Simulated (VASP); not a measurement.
# TePt (P6_3/mmc) in VASP: notebook

Runs on TePt. Level: PBEsol. Tasks: relaxation of shape and atoms at fixed volume.

Everything below comes from runs of VASP 6.6.1. Logs are shortened: lines on timing, memory, paths and dates and some standing lists are left out, and cuts for length are marked.

## 1. The cell of the first run

It takes space group P6_3/mmc (No. 194, hexagonal). The conventional cell has a = 4.180 Å, b = 4.180 Å, c = 5.486 Å, α = 90.00°, β = 90.00°, γ = 120.00°. Within 3.7 Å of Te (site symmetry -6m2) lie 6 Pt at 2.78 Å and 6 Te at 3.65 Å. Pt (site symmetry -3m) has 2 Pt at 2.74 Å and 6 Te at 2.78 Å within 3.6 Å.

## 2. Relaxation of shape and atoms at fixed volume, PBEsol (20.76 Å³/atom)

Contents of INCAR:

```
SYSTEM = TePt
ALGO = Normal ; EDIFF = 1E-7
EDIFFG = -0.01 ; ENCUT = 600
GGA = PS ; IBRION = 2
ISIF = 4 ; ISMEAR = 0
LASPH = .TRUE. ; LCHARG = .FALSE.
LREAL = .FALSE. ; LWAVE = .FALSE.
NELM = 60 ; NSW = 50
PREC = Accurate ; SIGMA = 0.1
```

Contents of KPOINTS:

```
k-points
0
G
  12 12 8
  0 0 0
```

Contents of POSCAR:

```
TePt
1.0
    4.1804862055      0.0000000000      0.0000000000
   -2.0902431027      3.6204072541      0.0000000000
    0.0000000000      0.0000000000      5.4856691777
Te Pt
2 2
Direct
    0.3333333333      0.6666666667      0.2500000000
    0.6666666667      0.3333333333      0.7500000000
    0.0000000000      0.0000000000      0.0000000000
    0.0000000000      0.0000000000      0.5000000000
```

Potentials or basis: VASP PAW PBE potentials, release 64 (Te, Pt).

Started as:

```
> cat potpaw_PBE.64/Te/POTCAR potpaw_PBE.64/Pt/POTCAR > POTCAR
> mpirun -np 1 vasp_std > vasp.out
```

OUTCAR:

```text
SYSTEM = TePt
   EDIFF = 1E-7
   EDIFFG = -0.01
   ENCUT = 600
   GGA = PS
   IBRION = 2
   ISIF = 4
   ISMEAR = 0
   LASPH = .TRUE.
   LREAL = .FALSE.
   NELM = 60
   NSW = 50
   PREC = Accurate

 ion  position               nearest neighbor table
   1  0.333  0.667  0.250-   3 2.78   4 2.78   3 2.78   4 2.78   3 2.78   4 2.78   2 3.65   2 3.65
                             2 3.65   2 3.65   2 3.65   2 3.65
   2  0.667  0.333  0.750-   3 2.78   4 2.78   3 2.78   4 2.78   3 2.78   4 2.78   1 3.65   1 3.65
                             1 3.65   1 3.65   1 3.65   1 3.65
   3  0.000  0.000  0.000-   4 2.74   4 2.74   1 2.78   2 2.78   1 2.78   2 2.78   2 2.78   1 2.78

   4  0.000  0.000  0.500-   3 2.74   3 2.74   1 2.78   2 2.78   1 2.78   2 2.78   2 2.78   1 2.78

  LATTYP: Found a hexagonal cell.
 ALAT       =     4.1804862055
 C/A-ratio  =     1.3122084150

  Lattice vectors:

 A1 = (   4.1804862055,   0.0000000000,   0.0000000000)
 A2 = (  -2.0902431027,   3.6204072541,   0.0000000000)
 A3 = (   0.0000000000,   0.0000000000,   5.4856691777)

Analysis of symmetry for initial positions (statically):
=====================================================================
 Subroutine PRICEL returns:
 Original cell was already a primitive cell.

 Routine SETGRP: Setting up the symmetry group for a
 hexagonal supercell.

 Subroutine GETGRP returns: Found 24 space group operations
 (whereof 12 operations were pure point group operations)
 out of a pool of 24 trial point group operations.

The static configuration has the point symmetry D_3d.
 The point group associated with its full space group is D_6h.

Analysis of symmetry for dynamics (positions and initial velocities):
=====================================================================
 Subroutine PRICEL returns:
 Original cell was already a primitive cell.

 Routine SETGRP: Setting up the symmetry group for a
 hexagonal supercell.

 Subroutine GETGRP returns: Found 24 space group operations
 (whereof 12 operations were pure point group operations)
 out of a pool of 24 trial point group operations.

The dynamic configuration has the point symmetry D_3d.
 The point group associated with its full space group is D_6h.

 Subroutine INISYM returns: Found 24 space group operations
 (whereof 12 operations are pure point group operations),
 and found     1 'primitive' translations

----------------------------------------------------------------------------------------

                                     Primitive cell

  volume of cell :      83.0259

  direct lattice vectors                    reciprocal lattice vectors
     4.180486206  0.000000000  0.000000000     0.239206626  0.138106010  0.000000000
    -2.090243103  3.620407254  0.000000000     0.000000000  0.276212020  0.000000000
     0.000000000  0.000000000  5.485669178     0.000000000  0.000000000  0.182293166

  length of vectors
     4.180486206  4.180486205  5.485669178     0.276212020  0.276212020  0.182293166

  position of ions in fractional coordinates (direct lattice)
     0.333333333  0.666666667  0.250000000
     0.666666667  0.333333333  0.750000000
     0.000000000  0.000000000  0.000000000
     0.000000000  0.000000000  0.500000000

  ion indices of the primitive-cell ions
   primitive index   ion index
                 1           1
                 2           2
                 3           3
                 4           4

----------------------------------------------------------------------------------------

 KPOINTS: k-points

Automatic generation of k-mesh.
 Grid dimensions read from file:
[... 70 lines left out ...]
   NFREE  =      1    steps in history (QN), initial steepest desc. (CG)
   ISIF   =      4    stress and relaxation
   ISYM   =      2    0-nonsym 1-usesym 2-fastsym
   POTIM  = 0.5000    time-step for ionic-motion
   TEBEG  =    0.0;   TEEND  =   0.0 temperature during run
   PSTRESS=    0.0 pullay stress
   NELECT =      32.0000    total number of electrons
   NUPDOWN=      -1.0000    fix difference up-down
   EMIN   =  10.00;   EMAX   =-10.00  energy-range for DOS
   EFERMI =   0.00;   METHOD = LEGACY
   ISMEAR =     0;   SIGMA  =   0.10  broadening in eV -4-tet -1-fermi 0-gaus
   EFERMI_NEDOS =   21; number of points for ismear=-14 and -15
   IALGO  =     38    algorithm
   IMIX   =      4    mixing-type and parameters
     AMIX     =   0.40;   BMIX     =  1.00
     AMIX_MAG =   1.60;   BMIX_MAG =  1.00
  volume/ion in A,a.u.               =      20.76       140.07
  Fermi-wavevector in a.u.,A,eV,Ry     =   1.191389  2.251399 19.312211  1.419407
  Thomas-Fermi vector in A             =   2.327452
   LORBIT       =      0    0 simple, 1 ext, 2 COOP (PROOUT), +10 PAW based schemes
   GGA     = PS    functional components
   LHFCALC =     F    Hartree Fock is set to
   AEXX    =    0.0000 exact exchange contribution
   IVDW    =     0    specifies the selected vdW correction
   LEPSILON=     F    determine dielectric tensor
   LRPA    =     F    only Hartree local field effects (RPA)
 conjugate gradient relaxation of ions
 non-spin polarized calculation
 Gauss-broadening in eV      SIGMA  =   0.10
  energy-cutoff  :      600.00
  volume of cell :       83.03
 maximum number of plane-waves:      2806
 NGX is ok and might be reduce to    36

--------------------------------------- Ionic step        1  -------------------------------------------

 number of electron      32.0000001 magnetization

 Free energy of the ion-electron system (eV)
  ---------------------------------------------------
  ext. energy  EPLUGINS =         0.00000000
  ---------------------------------------------------
  free energy    TOTEN  =       -21.81029994 eV

  energy without entropy =      -21.79794639  energy(sigma->0) =      -21.80412317

------------------------ aborting loop because EDIFF is reached ----------------------------------------

  FORCE on cell =-STRESS in cart. coord.  units (eV):
  Direction    XX          YY          ZZ          XY          YZ          ZX
  --------------------------------------------------------------------------------------
  -------------------------------------------------------------------------------------
  Total        2.2338481      2.2338481      2.4294209      0.0000000     -0.0000000      0.0000000
  in kB       43.1072569     43.1072569     46.8812859      0.0000000     -0.0000000      0.0000000
  external PRESSURE =      44.3652666 kB  Pullay stress =       0.0000000 kB

 VOLUME and BASIS-vectors are now :
 -----------------------------------------------------------------------------
  energy-cutoff  :      600.00
  volume of cell :       83.03
      direct lattice vectors                 reciprocal lattice vectors
     4.180486206  0.000000000  0.000000000     0.239206626  0.138106010  0.000000000
    -2.090243103  3.620407254  0.000000000     0.000000000  0.276212020  0.000000000
     0.000000000  0.000000000  5.485669178     0.000000000  0.000000000  0.182293166

 POSITION                                       TOTAL-FORCE (eV/Angst)
 -----------------------------------------------------------------------------------
     -0.00000      2.41360      1.37142         0.000000      0.000000      0.000000
      2.09024      1.20680      4.11425        -0.000000     -0.000000      0.000000
      0.00000      0.00000      0.00000         0.000000      0.000000      0.000000
      0.00000      0.00000      2.74283        -0.000000      0.000000      0.000000
 -----------------------------------------------------------------------------------
    total drift:                               -0.000000      0.000000     -0.000000

  FREE ENERGIE OF THE ION-ELECTRON SYSTEM (eV)
  ---------------------------------------------------
  free  energy   TOTEN  =       -21.8102999395 eV

  energy  without entropy=      -21.7979463924  energy(sigma->0) =      -21.80412317

--------------------------------------- Ionic step        2  -------------------------------------------

 number of electron      32.0000001 magnetization

 Free energy of the ion-electron system (eV)
  ---------------------------------------------------
  ext. energy  EPLUGINS =         0.00000000
  ---------------------------------------------------
  free energy    TOTEN  =       -21.81049281 eV

  energy without entropy =      -21.79825513  energy(sigma->0) =      -21.80437397

 E-fermi :  10.0109     XC(G=0): -11.5261

 val. band max:        9.9999067718   @ k =   0.0833   0.0833   0.5000
 cond. band min:      10.0114950126   @ k =   0.0833   0.0000   0.1250
 fundamental gap:      0.0115882408
 Fermi energy:        10.0108786327

 k-point     1 :       0.0000    0.0000    0.0000
  band No.  band energies     occupation
      1      -4.3583      2.00000
      2      -1.4252      2.00000
      3       2.4769      2.00000
      4       3.6005      2.00000
      5       3.6005      2.00000
      6       4.2048      2.00000
[... 541 lines left out ...]
     19      12.6684      0.00000
     20      13.5361      0.00000

 [... further k-points ...]

------------------------ aborting loop because EDIFF is reached ----------------------------------------

  FORCE on cell =-STRESS in cart. coord.  units (eV):
  Direction    XX          YY          ZZ          XY          YZ          ZX
  --------------------------------------------------------------------------------------
  -------------------------------------------------------------------------------------
  Total        2.2743053      2.2743053      2.3256026      0.0000000     -0.0000000      0.0000000
  in kB       43.8879719     43.8879719     44.8778718      0.0000000     -0.0000000      0.0000000
  external PRESSURE =      44.2179386 kB  Pullay stress =       0.0000000 kB

 VOLUME and BASIS-vectors are now :
 -----------------------------------------------------------------------------
  energy-cutoff  :      600.00
  volume of cell :       83.03
      direct lattice vectors                 reciprocal lattice vectors
     4.177201896  0.000000000  0.000000000     0.239394701  0.138214595  0.000000000
    -2.088600948  3.617562959 -0.000000000    -0.000000000  0.276429190  0.000000000
     0.000000000 -0.000000000  5.494298743    -0.000000000  0.000000000  0.182006849

 POSITION                                       TOTAL-FORCE (eV/Angst)
 -----------------------------------------------------------------------------------
     -0.00000      2.41171      1.37357        -0.000000     -0.000000      0.000000
      2.08860      1.20585      4.12072         0.000000      0.000000      0.000000
      0.00000      0.00000     -0.00000        -0.000000     -0.000000      0.000000
     -0.00000     -0.00000      2.74715        -0.000000     -0.000000      0.000000
 -----------------------------------------------------------------------------------
    total drift:                               -0.000000      0.000000     -0.000000

  FREE ENERGIE OF THE ION-ELECTRON SYSTEM (eV)
  ---------------------------------------------------
  free  energy   TOTEN  =       -21.8104928085 eV

  energy  without entropy=      -21.7982551346  energy(sigma->0) =      -21.80437397

 reached required accuracy - stopping structural energy minimisation
```

It took 2.8 min on 1 thread of Intel Xeon 6975P-C (Granite Rapids), shared host; peak memory 0.36 GiB.

What came out:

| Item | Value |
| --- | --- |
| Free energy | -21.8105 eV |
| Energy gained by relaxing | 0.0 meV/atom |
| Ionic steps | 2 |
| Pressure after relaxing | 4.4 GPa |
| Band gap on the k mesh | zero (bands 16 and 17 overlap by 1.43 eV) |

Step by step:
```
step  energy change (eV)  largest force (eV/Å)  pressure (GPa)  volume (Å³)
   1              0.0000                0.0000            4.44        83.03
   2             -0.0002                0.0000            4.42        83.03
```

Final structure:
```yaml
crystal:
  lattice:
    - [4.17720, 0.00000, 0.00000]
    - [-2.08860, 3.61756, 0.00000]
    - [0.00000, 0.00000, 5.49430]
  atoms:
    - { symbol: Te, position: [0.33333, 0.66667, 0.25000] }
    - { symbol: Te, position: [0.66667, 0.33333, 0.75000] }
    - { symbol: Pt, position: [0.00000, 0.00000, 0.00000] }
    - { symbol: Pt, position: [0.00000, 0.00000, 0.50000] }
```

Levels at points of the mesh, in eV from the Fermi level:
| k point | band 14 | band 15 | band 16 | band 17 | band 18 | band 19 |
| --- | --- | --- | --- | --- | --- | --- |
| (0.00, 0.00, 0.00) | -1.71 | 0.24 | 0.66 | 1.56 | 1.81 | 2.31 |
| (0.50, 0.00, 0.00) | -2.18 | -1.99 | -1.58 | 1.45 | 2.65 | 3.41 |
| (0.00, 0.00, 0.50) | -2.63 | 1.03 | 1.03 | 1.03 | 1.03 | 4.14 |
| (0.50, 0.00, 0.50) | -3.09 | -0.49 | -0.49 | 0.49 | 0.49 | 2.62 |

Caveat: the PAW data sets were made with another functional, which shifts forces and pressure a little; spin-orbit coupling is left out, which moves the levels of the heavy elements.

(Part 1 of 2 ends here.)
